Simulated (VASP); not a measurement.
Runs of VASP 6.6.1 on In. The structure is that of space group P6/mmm (No. 191), or close to it. The cells are those of the table. This isn't the form of In at room conditions, which is tetragonal.

| task | cell | k mesh | cutoff (eV) | gap on the mesh (eV) | pressure (GPa) |
| --- | --- | --- | --- | --- | --- |
| single point | a = 5.516, b = 5.516, c = 3.412 Å, angles 90.0, 90.0, 120.0°, 3 atoms | 8 × 8 × 11 | 520 | none | -3.3 |
| relaxation of cell and atoms | relaxed from a = 5.286, b = 5.286, c = 3.241 Å, angles 90.0, 90.0, 120.0°, 3 atoms | 7 × 7 × 10 | 600 | none | 0.0 |
| single point | a = 5.382, b = 5.382, c = 3.329 Å, angles 90.0, 90.0, 120.0°, 3 atoms | 8 × 8 × 11 | 520 | none | -1.3 |
| single point | a = 5.312, b = 5.312, c = 3.286 Å, angles 90.0, 90.0, 120.0°, 3 atoms | 9 × 9 × 13 | 520 | none | (a) |
| single point | a = 5.450, b = 5.450, c = 3.371 Å, angles 90.0, 90.0, 120.0°, 3 atoms | 8 × 8 × 11 | 520 | none | -2.4 |

Alike in all rows: level r2SCAN; potentials or basis VASP PAW PBE potentials, release 64 (In_d); no spin polarisation; smearing fermi-dirac 0.1 eV.

Problem. Fill in the values left out.

Solution. (a) 0.2.

Caveats: the PAW data sets were made with another functional, which shifts forces and pressure a little; spin-orbit coupling is left out, which moves the levels of the heavy elements; the cell stands under tension (at least some runs).

A k mesh can miss the band edges, and the runs leave out spin-orbit coupling on In.

A gap of «none» marks levels without a gap at the run's occupations.

Wall time of the runs with 3 atoms in the input: r2SCAN single point (4 runs), 11 to 17 min each on one MPI rank of virtual AMD Turin; r2SCAN cell relaxation, 52 min on one MPI rank of Intel Xeon 8259CL. Launch command: `mpirun -np 1 vasp_std > vasp.out`. This isn't a like-for-like benchmark. The hosts were shared with other jobs, which can slow a run.
